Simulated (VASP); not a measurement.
# InSb (F-43m) in VASP: single point with PBE

Aim: the single point of InSb with PBE.

Program: VASP 6.6.1. These are calculated values, not measurements. Logs are shortened: lines on timing, memory, paths and dates and some standing lists are left out, and cuts for length are marked.

## Step 1: The cell of the first run

It takes space group F-43m (No. 216, cubic). The conventional cell has a = 6.636 Å, b = 6.636 Å, c = 6.636 Å, α = 90.00°, β = 90.00°, γ = 90.00°. Within 3.8 Å of In (site symmetry -43m) lie 4 Sb at 2.87 Å. Sb (site symmetry -43m) has 4 In at 2.87 Å within 3.8 Å.

## Step 2: Single point, PBE

Input file POSCAR:

```
InSb
1.0
    0.0000000000      3.3178180533      3.3178180533
    3.3178180533      0.0000000000      3.3178180533
    3.3178180533      3.3178180533      0.0000000000
In Sb
1 1
Direct
    0.0000000000      0.0000000000      0.0000000000
    0.2500000000      0.2500000000      0.2500000000
```

Input file INCAR.step1:

```
SYSTEM = InSb
  ALGO = Normal
  EDIFF = 1E-6
  ENCUT = 400
  GGA = PE
  GGA_COMPAT = .FALSE.
  ISIF = 2
  ISMEAR = 0
  LASPH = .TRUE.
  LCHARG = .TRUE.
  LORBIT = 11
  LREAL = .FALSE.
  LWAVE = .FALSE.
  NBANDS = 16
  NEDOS = 2001
  NELM = 120
  PREC = Accurate
  SIGMA = 0.1
```

Input file KPOINTS.step1:

```
k-points
0
G
  12 12 12
  0 0 0
```

Input file INCAR.step2:

```
SYSTEM = InSb
  ALGO = Normal
  EDIFF = 1E-6
  ENCUT = 400
  GGA = PE
  GGA_COMPAT = .FALSE.
  ICHARG = 11
  ISIF = 2
  ISMEAR = -5
  LASPH = .TRUE.
  LCHARG = .FALSE.
  LORBIT = 11
  LREAL = .FALSE.
  LWAVE = .FALSE.
  NBANDS = 16
  NEDOS = 2001
  NELM = 120
  PREC = Accurate
  SIGMA = 0.1
```

Input file KPOINTS.step2:

```
k-points
0
G
  18 18 18
  0 0 0
```

Potentials or basis: VASP PAW PBE potentials, release 64 (In_d, Sb).

On the command line:

```
$ cat potpaw_PBE.64/In_d/POTCAR potpaw_PBE.64/Sb/POTCAR > POTCAR
$ cp INCAR.step1 INCAR
$ cp KPOINTS.step1 KPOINTS
$ mpirun -np 1 vasp_std > vasp.out
$ cp INCAR.step2 INCAR
$ cp KPOINTS.step2 KPOINTS
$ mpirun -np 1 vasp_std > vasp.out
```

OUTCAR:

```text
SYSTEM = InSb
   EDIFF = 1E-6
   ENCUT = 400
   GGA = PE
   ICHARG = 11
   ISIF = 2
   ISMEAR = -5
   LASPH = .TRUE.
   LORBIT = 11
   LREAL = .FALSE.
   NELM = 120
   PREC = Accurate

 ion  position               nearest neighbor table
   1  0.000  0.000  0.000-   2 2.87   2 2.87   2 2.87   2 2.87
   2  0.250  0.250  0.250-   1 2.87   1 2.87   1 2.87   1 2.87

  LATTYP: Found a face centered cubic cell.
 ALAT       =     6.6356361066

  Lattice vectors:

 A1 = (   0.0000000000,   3.3178180533,   3.3178180533)
 A2 = (   3.3178180533,   0.0000000000,   3.3178180533)
 A3 = (   3.3178180533,   3.3178180533,   0.0000000000)

Analysis of symmetry for initial positions (statically):
=====================================================================
 Subroutine PRICEL returns:
 Original cell was already a primitive cell.

 Routine SETGRP: Setting up the symmetry group for a
 face centered cubic supercell.

 Subroutine GETGRP returns: Found 24 space group operations
 (whereof 24 operations were pure point group operations)
 out of a pool of 48 trial point group operations.

The static configuration has the point symmetry T_d .

Analysis of symmetry for dynamics (positions and initial velocities):
=====================================================================
 Subroutine PRICEL returns:
 Original cell was already a primitive cell.

 Routine SETGRP: Setting up the symmetry group for a
 face centered cubic supercell.

 Subroutine GETGRP returns: Found 24 space group operations
 (whereof 24 operations were pure point group operations)
 out of a pool of 48 trial point group operations.

The dynamic configuration has the point symmetry T_d .

 Subroutine INISYM returns: Found 24 space group operations
 (whereof 24 operations are pure point group operations),
 and found     1 'primitive' translations

----------------------------------------------------------------------------------------

                                     Primitive cell

  volume of cell :      73.0445

  direct lattice vectors                    reciprocal lattice vectors
     0.000000000  3.317818053  3.317818053    -0.150701453  0.150701453  0.150701453
     3.317818053  0.000000000  3.317818053     0.150701453 -0.150701453  0.150701453
     3.317818053  3.317818053  0.000000000     0.150701453  0.150701453 -0.150701453

  length of vectors
     4.692103288  4.692103288  4.692103288     0.261022573  0.261022573  0.261022573

[... 88 lines left out ...]
   ISIF   =      2    stress and relaxation
   ISYM   =      2    0-nonsym 1-usesym 2-fastsym
   POTIM  = 0.5000    time-step for ionic-motion
   TEBEG  =    0.0;   TEEND  =   0.0 temperature during run
   PSTRESS=    0.0 pullay stress
   NELECT =      18.0000    total number of electrons
   NUPDOWN=      -1.0000    fix difference up-down
   EMIN   =  10.00;   EMAX   =-10.00  energy-range for DOS
   EFERMI =   0.00;   METHOD = LEGACY
   ISMEAR =    -5;   SIGMA  =   0.10  broadening in eV -4-tet -1-fermi 0-gaus
   EFERMI_NEDOS =   21; number of points for ismear=-14 and -15
   IALGO  =     38    algorithm
   IMIX   =      4    mixing-type and parameters
     AMIX     =   0.40;   BMIX     =  1.00
     AMIX_MAG =   1.60;   BMIX_MAG =  1.00
  volume/ion in A,a.u.               =      36.52       246.46
  Fermi-wavevector in a.u.,A,eV,Ry     =   1.026368  1.939554 14.332802  1.053431
  Thomas-Fermi vector in A             =   2.160257
   LORBIT       =     11    0 simple, 1 ext, 2 COOP (PROOUT), +10 PAW based schemes
   GGA     = PE    functional components
   LHFCALC =     F    Hartree Fock is set to
   AEXX    =    0.0000 exact exchange contribution
   IVDW    =     0    specifies the selected vdW correction
   LEPSILON=     F    determine dielectric tensor
   LRPA    =     F    only Hartree local field effects (RPA)
 non-spin polarized calculation
 Fermi weights with tetrahedron method with Bloechl corrections
  energy-cutoff  :      400.00
  volume of cell :       73.04
 maximum number of plane-waves:      1363

 number of electron      17.9999998 magnetization

 Free energy of the ion-electron system (eV)
  ---------------------------------------------------
  ext. energy  EPLUGINS =         0.00000000
  ---------------------------------------------------
  free energy    TOTEN  =        -6.95373383 eV

  energy without entropy =       -6.95373383  energy(sigma->0) =       -6.95373383

 E-fermi :   4.3772     XC(G=0):  -8.3823

 val. band max:        4.3764317813   @ k =   0.0000   0.0000   0.0000
 cond. band min:       4.3764320178   @ k =   0.0000   0.0000   0.0000
 fundamental gap:      0.0000002366
 Fermi energy:         4.3772186229

 k-point     1 :       0.0000    0.0000    0.0000
  band No.  band energies     occupation
      1     -10.0912      2.00000
      2     -10.0912      2.00000
      3     -10.0912      2.00000
      4     -10.0232      2.00000
      5     -10.0232      2.00000
      6      -5.9083      2.00000
[... 433 lines left out ...]
      3     -10.0823      2.00000
      4     -10.0241      2.00000
      5     -10.0226      2.00000
      6      -5.4393      2.00000
[... 8 lines left out ...]
     15      11.3189      0.00000
     16      12.0215      0.00000

 [... further k-points ...]

------------------------ aborting loop because EDIFF is reached ----------------------------------------

  FORCE on cell =-STRESS in cart. coord.  units (eV):
  Direction    XX          YY          ZZ          XY          YZ          ZX
  --------------------------------------------------------------------------------------
  -------------------------------------------------------------------------------------
  Total       -0.0135830     -0.0135830     -0.0135830     -0.0000000     -0.0000000     -0.0000000
  in kB       -0.2979326     -0.2979326     -0.2979326     -0.0000000     -0.0000000     -0.0000000
  external PRESSURE =      -0.2979326 kB  Pullay stress =       0.0000000 kB

 VOLUME and BASIS-vectors are now :
 -----------------------------------------------------------------------------
  energy-cutoff  :      400.00
  volume of cell :       73.04
      direct lattice vectors                 reciprocal lattice vectors
     0.000000000  3.317818053  3.317818053    -0.150701453  0.150701453  0.150701453
     3.317818053  0.000000000  3.317818053     0.150701453 -0.150701453  0.150701453
     3.317818053  3.317818053  0.000000000     0.150701453  0.150701453 -0.150701453

 POSITION                                       TOTAL-FORCE (eV/Angst)
 -----------------------------------------------------------------------------------
      0.00000      0.00000      0.00000         0.000000     -0.000000     -0.000000
      1.65891      1.65891      1.65891        -0.000000      0.000000      0.000000
 -----------------------------------------------------------------------------------
    total drift:                                0.000000      0.000000      0.000000

  FREE ENERGIE OF THE ION-ELECTRON SYSTEM (eV)
  ---------------------------------------------------
  free  energy   TOTEN  =        -6.9537338302 eV

  energy  without entropy=       -6.9537338302  energy(sigma->0) =       -6.95373383

 total charge

# of ion       s       p       d       tot
------------------------------------------
    1        0.875   0.652   9.859  11.387
    2        1.143   1.295   0.017   2.455
--------------------------------------------------
tot          2.018   1.947   9.876  13.842
```

OUTCAR.step1:

```text
SYSTEM = InSb
   EDIFF = 1E-6
   ENCUT = 400
   GGA = PE
   ISIF = 2
   ISMEAR = 0
   LASPH = .TRUE.
   LORBIT = 11
   LREAL = .FALSE.
   NELM = 120
[... 678 lines left out ...]
    total drift:                                0.000000      0.000000      0.000000

  FREE ENERGIE OF THE ION-ELECTRON SYSTEM (eV)
  ---------------------------------------------------
  free  energy   TOTEN  =        -6.9530863843 eV

  energy  without entropy=       -6.9529321625  energy(sigma->0) =       -6.95300927

 total charge

# of ion       s       p       d       tot
------------------------------------------
    1        0.875   0.652   9.859  11.387
    2        1.143   1.295   0.017   2.455
--------------------------------------------------
tot          2.018   1.947   9.876  13.842
```

OSZICAR.step1:

```text
N       E                     dE             d eps       ncg     rms          rms(c)
DAV:   1     0.104046539233E+03    0.10405E+03   -0.67909E+03  2304   0.902E+02
DAV:   2    -0.373291651507E+00   -0.10442E+03   -0.10130E+03  2560   0.250E+02
DAV:   3    -0.686218997996E+01   -0.64889E+01   -0.64715E+01  3000   0.679E+01
DAV:   4    -0.703991385056E+01   -0.17772E+00   -0.17770E+00  2848   0.132E+01
DAV:   5    -0.704966004929E+01   -0.97462E-02   -0.97461E-02  3560   0.244E+00    0.371E+00
DAV:   6    -0.696109064377E+01    0.88569E-01   -0.14960E-01  3376   0.555E+00    0.216E+00
DAV:   7    -0.695115315308E+01    0.99375E-02   -0.59915E-02  3032   0.216E+00    0.587E-01
DAV:   8    -0.695233244786E+01   -0.11793E-02   -0.69307E-03  3096   0.913E-01    0.210E-01
DAV:   9    -0.695297968182E+01   -0.64723E-03   -0.87215E-04  2816   0.248E-01    0.693E-02
DAV:  10    -0.695303902598E+01   -0.59344E-04   -0.49603E-05  3120   0.457E-02    0.305E-02
DAV:  11    -0.695308447113E+01   -0.45445E-04   -0.81593E-05  2608   0.551E-02    0.212E-02
DAV:  12    -0.695308559047E+01   -0.11193E-05   -0.11751E-06  2752   0.713E-03    0.710E-03
DAV:  13    -0.695308638428E+01   -0.79381E-06   -0.16150E-06  2688   0.720E-03
   1 F= -.69530864E+01 E0= -.69530093E+01  d E =-.154222E-03
```

Run time: 1.8 min. Hardware: 1 thread of Intel Xeon 8481C, shared host; peak memory 0.29 GiB.

What came out:

```
Valence electrons inside the program's atomic spheres : In 11.39; Sb 2.46
```

Caveat: spin-orbit coupling is left out, which moves the levels of the heavy elements.
